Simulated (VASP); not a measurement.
# Si16C16N (a cell with a defect) in VASP: single point with LDA

Aim: the single point of Si16C16N (a cell with a defect) with LDA.

Program: VASP 6.6.1. These are calculated values, not measurements. Logs are shortened: lines on timing, memory, paths and dates and some standing lists are left out, and cuts for length are marked.

## (1) The cell of the first run

The cell holds a defect, 33 atoms: a = 6.188 Å, b = 6.188 Å, c = 10.129 Å, α = 90.00°, β = 90.00°, γ = 120.00°.

## (2) Single point, LDA

Contents of INCAR:

```
SYSTEM = Si16C16N
  PREC = Accurate
  ENCUT = 520
  EDIFF = 1E-6
  ISMEAR = -1
  SIGMA = 0.01
  LREAL = Auto
  LASPH = .TRUE.
  NELM = 120
  ALGO = Normal
  ISIF = 2
  LWAVE = .FALSE.
  LCHARG = .FALSE.
  GGA = CA
  NELECT = 134.0
  NBANDS = 88
  GGA_COMPAT = .FALSE.
```

Contents of KPOINTS:

```
Automatic mesh
0
Gamma
  1 1 1
  0.25 0.25 0.25
```

Contents of POSCAR:

```
Si16C16N
1.0
    6.1879230300      0.0000000600      0.0000000000
   -3.0939615600      5.3588985100      0.0000000000
    0.0000000000      0.0000000000     10.1287833600
Si C N
16 16 1
Direct
    0.3362708700      0.1737010600      0.9379497400
    0.1717052600      0.3429029600      0.4345053500
    0.0081339000      0.0045218100      0.6849201700
    0.0060281800      0.0117870300      0.1890792400
    0.3565049500      0.6861490000      0.9352847800
    0.1707364900      0.8422114200      0.4346818200
    0.0124774300      0.5056525400      0.6770030800
    0.0035871300      0.5097901600      0.1818045100
    0.8292456300      0.1630433400      0.9338656600
    0.6731579500      0.3433999500      0.4344761400
    0.5085782200      0.0068117700      0.6841263500
    0.5006466900      0.0123389000      0.1874896600
    0.8382573600      0.6719631500      0.9291141800
    0.6715646600      0.8427602800      0.4351351200
    0.5105849600      0.5061269500      0.6847606300
    0.5012677700      0.5055781700      0.1887531200
    0.3424700500      0.1717430800      0.7482831500
    0.1688555500      0.3457509000      0.2504813000
    0.0065264100      0.0092627300      0.4980297100
    0.0196141300      0.0194132600      0.0085725100
    0.3379115900      0.6688292600      0.7422580600
    0.1674407000      0.8420650900      0.2503262200
    0.0068877100      0.5084413900      0.4937994600
    0.0063705400      0.5091026900     -0.0034342000
    0.8485661400      0.1800419000      0.7410133100
    0.6718305800      0.3449426800      0.2505464700
    0.5054627600      0.0091759100      0.4975263800
    0.4936538000      0.0191141200      0.0074482000
    0.8502993900      0.6641361300      0.7390776700
    0.6682843800      0.8438783500      0.2487940800
    0.5060629900      0.5077009600      0.4978638900
    0.4886973300      0.4880959900      0.0088103000
   -0.3156267600     -0.1612293900      0.8898620500
```

Potentials or basis: VASP PAW LDA potentials, release 64 (Si, C, N).

The run is started by

```bash
cat potpaw_LDA.64/Si/POTCAR potpaw_LDA.64/C/POTCAR potpaw_LDA.64/N/POTCAR > POTCAR
mpirun -np 1 vasp_std > vasp.out
```

OUTCAR:

```text
SYSTEM = Si16C16N
   PREC = Accurate
   ENCUT = 520
   EDIFF = 1E-6
   ISMEAR = -1
   LREAL = Auto
   LASPH = .TRUE.
   NELM = 120
   ISIF = 2
   GGA = CA
   NELECT = 134.0

 ion  position               nearest neighbor table
   1  0.336  0.174  0.938-  28 1.81  32 1.83  20 1.84  17 1.92  12 3.07   5 3.08   9 3.08  13 3.09
                            13 3.10   4 3.10  16 3.10   9 3.11   3 3.11   5 3.11  15 3.12  11 3.15
   2  0.172  0.343  0.435-  18 1.86  23 1.87  19 1.90  31 1.90   7 3.00  16 3.05   4 3.05  10 3.09
                             6 3.09  14 3.09  14 3.09   6 3.10  10 3.10   3 3.12  15 3.12   8 3.13
   3  0.008  0.005  0.685-  25 1.88  19 1.89  17 1.90  29 1.91  13 3.05   6 3.08  15 3.08   7 3.09
                            11 3.09  11 3.10   7 3.10   9 3.10  15 3.11  14 3.11   1 3.11   2 3.12
   4  0.006  0.012  0.189-  20 1.83  22 1.88  18 1.89  30 1.91   2 3.05  12 3.06  16 3.06   6 3.07
                            14 3.07   8 3.09   1 3.10   8 3.10   9 3.13  16 3.13  12 3.13
   5  0.357  0.686  0.935-  33 1.82  32 1.93  28 1.94  21 1.96  24 1.98   9 2.94  13 3.03  11 3.07
                             1 3.08  12 3.10  16 3.11  15 3.11   1 3.11   8 3.13
   6  0.171  0.842  0.435-  22 1.87  23 1.89  19 1.89  27 1.90   7 3.05  12 3.07   4 3.07   3 3.08
                            10 3.08  14 3.09   2 3.09   2 3.10  14 3.10  10 3.11  11 3.11   8 3.12
   7  0.012  0.506  0.677-  29 1.83  23 1.86  25 1.86  21 1.87   2 3.00   6 3.05  10 3.06  15 3.08
                            11 3.09   3 3.09   3 3.10  11 3.10  15 3.11  13 3.14
   8  0.004  0.510  0.182-  24 1.88  18 1.90  26 1.91  22 1.91   4 3.09  12 3.09  16 3.09  12 3.10
                            16 3.10   4 3.10  13 3.10  10 3.11   6 3.12   9 3.12   2 3.13   5 3.13
   9  0.829  0.163  0.934-  33 1.80  20 1.95  28 1.95  25 1.96  24 1.96   5 2.94  11 3.06  13 3.07
[... 16 lines left out ...]
  18  0.169  0.346  0.250-   2 1.86  16 1.89   4 1.89   8 1.90
  19  0.007  0.009  0.498-   6 1.89   3 1.89   2 1.90  14 1.90
  20  0.020  0.019  0.009-   4 1.83   1 1.84   9 1.95  13 2.03
  21  0.338  0.669  0.742-   7 1.87  15 1.89  11 1.90   5 1.96
  22  0.167  0.842  0.250-   6 1.87   4 1.88  12 1.90   8 1.91
[... 8 lines left out ...]
  31  0.506  0.508  0.498-  10 1.89  15 1.89   2 1.90  14 1.90
  32  0.489  0.488  0.009-  16 1.83   1 1.83   5 1.93  13 2.04
  33  0.684  0.839  0.890-  13 1.76   9 1.80   5 1.82

  LATTYP: Found a hexagonal cell.
 ALAT       =     6.1879230300
 C/A-ratio  =     1.6368631786

  Lattice vectors:

 A1 = (   6.1879230300,   0.0000000600,   0.0000000000)
 A2 = (  -3.0939615600,   5.3588985100,   0.0000000000)
 A3 = (   0.0000000000,   0.0000000000,  10.1287833600)

Analysis of symmetry for initial positions (statically):
=====================================================================
 Subroutine PRICEL returns:
 Original cell was already a primitive cell.

 Routine SETGRP: Setting up the symmetry group for a
 hexagonal supercell.

 Subroutine GETGRP returns: Found  1 space group operations
 (whereof  1 operations were pure point group operations)
 out of a pool of 24 trial point group operations.

The static configuration has the point symmetry C_1 .

Analysis of symmetry for dynamics (positions and initial velocities):
=====================================================================
 Subroutine PRICEL returns:
 Original cell was already a primitive cell.

 Routine SETGRP: Setting up the symmetry group for a
 hexagonal supercell.

 Subroutine GETGRP returns: Found  1 space group operations
 (whereof  1 operations were pure point group operations)
 out of a pool of 24 trial point group operations.

The dynamic configuration has the point symmetry C_1 .

 Subroutine INISYM returns: Found  1 space group operations
 (whereof  1 operations are pure point group operations),
 and found     1 'primitive' translations

----------------------------------------------------------------------------------------

                                     Primitive cell

  volume of cell :     335.8750

  direct lattice vectors                    reciprocal lattice vectors
     6.187923030  0.000000060  0.000000000     0.161605112  0.093302757  0.000000000
    -3.093961560  5.358898510  0.000000000    -0.000000002  0.186605511  0.000000000
     0.000000000  0.000000000 10.128783360     0.000000000  0.000000000  0.098728541

  length of vectors
     6.187923030  6.187923026 10.128783360     0.186605511  0.186605511  0.098728541

  position of ions in fractional coordinates (direct lattice)
     0.336270870  0.173701060  0.937949740
     0.171705260  0.342902960  0.434505350
     0.008133900  0.004521810  0.684920170
     0.006028180  0.011787030  0.189079240
     0.356504950  0.686149000  0.935284780
     0.170736490  0.842211420  0.434681820
[... 25 lines left out ...]
     0.488697330  0.488095990  0.008810300
     0.684373240  0.838770610  0.889862050

  ion indices of the primitive-cell ions
   primitive index   ion index
                 1           1
                 2           2
                 3           3
                 4           4
                 5           5
                 6           6
[... 25 lines left out ...]
                32          32
                33          33

----------------------------------------------------------------------------------------

 KPOINTS: Automatic mesh

Automatic generation of k-mesh.
 Grid dimensions read from file:
 generate k-points for:    1    1    1

 Generating k-lattice:

  Cartesian coordinates                     Fractional coordinates (reciprocal lattice)
     0.161605112  0.093302757  0.000000000     1.000000000  0.000000000  0.000000000
    -0.000000002  0.186605511  0.000000000     0.000000000  1.000000000  0.000000000
     0.000000000  0.000000000  0.098728541     0.000000000  0.000000000  1.000000000

  Length of vectors
     0.186605511  0.186605511  0.098728541

  Shift w.r.t. Gamma in fractional coordinates (k-lattice)
     0.250000000  0.250000000  0.250000000

 Subroutine IBZKPT returns following result:
 ===========================================

 Found      6 irreducible k-points:

 Following reciprocal coordinates:
            Coordinates               Weight
  0.250000  0.250000  0.250000      2.000000
 -0.250000  0.500000  0.250000      2.000000
  0.500000  0.250000  0.250000      2.000000
 -0.250000 -0.250000  0.250000      2.000000
  0.250000  0.500000  0.250000      2.000000
  0.500000 -0.250000  0.250000      2.000000
   k-points           NKPTS =      6   k-points in BZ     NKDIM =      6   number of bands    NBANDS=     88
   number of dos      NEDOS =    301   number of ions     NIONS =     33
   total plane-waves  NPLWV = 184320
   dimension x,y,z NGX =    48 NGY =   48 NGZ =   80
   dimension x,y,z NGXF=    96 NGYF=   96 NGZF=  160
   ions per type =              16  16   1
   NGX,Y,Z   is equivalent  to a cutoff of  12.90, 12.90, 13.13 a.u.
   NGXF,Y,Z  is equivalent  to a cutoff of  25.79, 25.79, 26.26 a.u.
 SYSTEM =  Si16C16N
   PREC   = accura    normal or accurate (medium, high low for compatibility)
   ISTART =      0    job   : 0-new  1-cont  2-samecut
   ICHARG =      2    charge: 1-file 2-atom 10-const
   ISPIN  =      1    spin polarized calculation?
   LNONCOLLINEAR =      F non collinear calculations
   LSORBIT =      F    spin-orbit coupling
   LASPH  =      T    aspherical Exc in radial PAW
   ENCUT  =  520.0 eV  38.22 Ry    6.18 a.u.  11.51 11.51 18.83*2*pi/ulx,y,z
   NELM   =    120;   NELMIN=  2; NELMDL= -5     # of ELM steps
   EDIFF  = 0.1E-05   stopping-criterion for ELM
   LREAL  =      T    real-space projection
   EDIFFG = 0.1E-04   stopping-criterion for IOM
   NSW    =      0    number of steps for IOM
   IBRION =     -1    ionic relax: 0-MD 1-quasi-New 2-CG
   NFREE  =      0    steps in history (QN), initial steepest desc. (CG)
   ISIF   =      2    stress and relaxation
   ISYM   =      2    0-nonsym 1-usesym 2-fastsym
   POTIM  = 0.5000    time-step for ionic-motion
   TEBEG  =    0.0;   TEEND  =   0.0 temperature during run
   PSTRESS=    0.0 pullay stress
   NELECT =     134.0000    total number of electrons
   NUPDOWN=      -1.0000    fix difference up-down
   EMIN   =  10.00;   EMAX   =-10.00  energy-range for DOS
   EFERMI =   0.00;   METHOD = LEGACY
   ISMEAR =    -1;   SIGMA  =   0.01  broadening in eV -4-tet -1-fermi 0-gaus
   EFERMI_NEDOS =   21; number of points for ismear=-14 and -15
   IALGO  =     38    algorithm
   IMIX   =      4    mixing-type and parameters
     AMIX     =   0.40;   BMIX     =  1.00
     AMIX_MAG =   1.60;   BMIX_MAG =  1.00
  volume/ion in A,a.u.               =      10.18        68.68
  Fermi-wavevector in a.u.,A,eV,Ry     =   1.205176  2.277453 19.761775  1.452450
  Thomas-Fermi vector in A             =   2.340880
   LORBIT       =      0    0 simple, 1 ext, 2 COOP (PROOUT), +10 PAW based schemes
   GGA     = CA    functional components
   LHFCALC =     F    Hartree Fock is set to
   AEXX    =    0.0000 exact exchange contribution
   IVDW    =     0    specifies the selected vdW correction
   LEPSILON=     F    determine dielectric tensor
   LRPA    =     F    only Hartree local field effects (RPA)
 non-spin polarized calculation
  energy-cutoff  :      520.00
  volume of cell :      335.88
 maximum number of plane-waves:      9024
 NGX is ok and might be reduce to    48

 number of electron     133.9999998 magnetization

 Free energy of the ion-electron system (eV)
  ---------------------------------------------------
  ext. energy  EPLUGINS =         0.00000000
  ---------------------------------------------------
  free energy    TOTEN  =      -264.93640188 eV

  energy without entropy =     -264.93640188  energy(sigma->0) =     -264.93640188

 E-fermi :   9.3091     XC(G=0): -11.6532

 val. band max:        9.1083522404   @ k =   0.2500   0.5000   0.2500
 cond. band min:       9.5141191000   @ k =   0.2500   0.5000   0.2500
 fundamental gap:      0.4057668596
 Fermi energy:         9.3091181797

 k-point     1 :       0.2500    0.2500    0.2500
  band No.  band energies     occupation
      1      -8.2654      2.00000
      2      -6.3469      2.00000
      3      -5.6757      2.00000
      4      -5.4378      2.00000
      5      -5.2463      2.00000
      6      -4.8718      2.00000
[... 481 lines left out ...]
     78      13.4723      0.00000
     79      13.5948      0.00000
 [bands above 79 left out]

------------------------ aborting loop because EDIFF is reached ----------------------------------------

  FORCE on cell =-STRESS in cart. coord.  units (eV):
  Direction    XX          YY          ZZ          XY          YZ          ZX
  --------------------------------------------------------------------------------------
  -------------------------------------------------------------------------------------
  Total        0.7449861     -0.9316011     19.9176558     -4.3527717      0.2544835     -2.6668063
  in kB        3.5537021     -4.4438853     95.0103865    -20.7634132      1.2139269    -12.7210902
  external PRESSURE =      31.3734011 kB  Pullay stress =       0.0000000 kB

 VOLUME and BASIS-vectors are now :
 -----------------------------------------------------------------------------
  energy-cutoff  :      520.00
  volume of cell :      335.88
      direct lattice vectors                 reciprocal lattice vectors
     6.187923030  0.000000060  0.000000000     0.161605112  0.093302757  0.000000000
    -3.093961560  5.358898510  0.000000000    -0.000000002  0.186605511  0.000000000
     0.000000000  0.000000000 10.128783360     0.000000000  0.000000000  0.098728541

 POSITION                                       TOTAL-FORCE (eV/Angst)
 -----------------------------------------------------------------------------------
      1.54339      0.93085      9.50029        -0.056265      0.135693     -0.029960
      0.00157      1.83758      4.40101         0.095643     -0.029673     -0.011433
      0.03634      0.02423      6.93741         0.094231     -0.042577     -0.015973
      0.00083      0.06317      1.91514        -0.110259      0.026826      0.011834
      0.08311      3.67700      9.47330         0.202438     -0.118895     -0.022577
     -1.54927      4.51333      4.40280         0.161902     -0.067437     -0.051264
[... 25 lines left out ...]
      1.51387      2.61566      0.08924         0.148231     -0.110592      0.034406
      1.63972      4.49489      9.01322        -0.102925      0.151739      0.069728
 -----------------------------------------------------------------------------------
    total drift:                               -0.007712     -0.018009      0.010825

  FREE ENERGIE OF THE ION-ELECTRON SYSTEM (eV)
  ---------------------------------------------------
  free  energy   TOTEN  =      -264.9364018804 eV

  energy  without entropy=     -264.9364018802  energy(sigma->0) =     -264.93640188
```

Run time: 7.4 min. Hardware: 1 thread of Intel Xeon 8481C, shared host; peak memory 0.4 GiB.

Results:

| Quantity | Value |
| --- | --- |
| Free energy | -264.9364 eV |
| Largest force | 0.452 eV/Å |

Forces on the atoms (eV/Å):
```
Si  -0.056  0.136 -0.030
Si   0.096 -0.030 -0.011
Si   0.094 -0.043 -0.016
Si  -0.110  0.027  0.012
Si   0.202 -0.119 -0.023
Si   0.162 -0.067 -0.051
Si   0.087 -0.198  0.036
Si  -0.093  0.093 -0.044
Si   0.087  0.046 -0.242
Si   0.090 -0.089  0.047
Si   0.190  0.012  0.050
Si  -0.100  0.033 -0.025
Si  -0.311 -0.029  0.003
Si   0.074 -0.057 -0.003
Si   0.086 -0.077 -0.030
Si  -0.071  0.062 -0.110
C   -0.200  0.092  0.009
C    0.107 -0.181  0.056
C   -0.049 -0.010 -0.014
C   -0.049 -0.055 -0.006
C   -0.080  0.278 -0.017
C    0.208 -0.067  0.004
C    0.000  0.064  0.027
C    0.125 -0.078  0.069
C   -0.413  0.183 -0.025
C    0.120 -0.084 -0.056
C   -0.093  0.025  0.038
C   -0.059  0.002  0.210
C   -0.162  0.116  0.001
C    0.163 -0.067  0.026
C   -0.090  0.040  0.012
C    0.148 -0.111  0.034
N   -0.103  0.152  0.070
```

Caveat: the k points lie up to 0.59 Å⁻¹ apart; the cell carries a net charge on a neutralising background, which shifts energy and pressure; the cell is charged against a uniform background, so pressure and absolute levels hang on convention.
